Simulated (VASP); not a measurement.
## InP: single point with PBEsol-based screened hybrid with 25 % exact exchange

The system is InP.

```
In P
1.0
     0.00000    2.98798    2.98798
     2.98798    0.00000    2.98798
     2.98798    2.98798    0.00000
In P
1 1
Cartesian
  0.0000 0.0000 0.0000
  4.4820 4.4820 4.4820
```

```json
{"Program": "VASP 6.6.1", "Task": "single point", "Functional": "PBEsol-based screened hybrid with 25 % exact exchange", "Potentials or basis": "VASP PAW PBE potentials, release 64 (In_d, P)", "Cutoff": "520 eV", "k mesh": "4 × 4 × 4", "Occupations": "fermi-dirac, width 0.05 eV", "Spin": "no spin polarisation", "Dipole correction": "no", "Grid for exact exchange (PRECFOCK)": "Normal", "Share of exact exchange": "0.25", "Further INCAR settings": "ALGO = Normal; EDIFF = 1e-06; NBANDS = 16", "Screening parameter": "0.207 1/Å"}
```

```yaml
Pressure: -4.1 GPa
Band_gap_on_the_k_mesh: 1.07 eV
```

Levels at points of the mesh, in eV from the valence-band top:
```
           k point  band 5  band 6  band 7  band 8  band 9  band 10  band 11  band 12  band 13  band 14
(0.00, 0.00, 0.00)  -15.66  -12.35    0.00    0.00    0.00     1.07     4.83     4.83     4.83     9.10
(0.50, 0.00, 0.00)  -15.65  -10.65   -5.99   -0.98   -0.98     2.01     5.57     5.57     7.78    10.14
(0.50, 0.50, 0.00)  -15.64  -10.00   -6.04   -2.36   -2.36     2.35     2.90     9.93    10.41    10.41
```

It took 3.5 min on 1 thread of Intel(R) Xeon(R) Platinum 8488C (Sapphire Rapids), on a shared host, peak memory 0.28 GiB.

Caveat: the k points lie up to 0.46 Å⁻¹ apart; the PAW data sets were made with another functional, which shifts forces and pressure a little; spin-orbit coupling is left out, which moves the levels of the heavy elements.
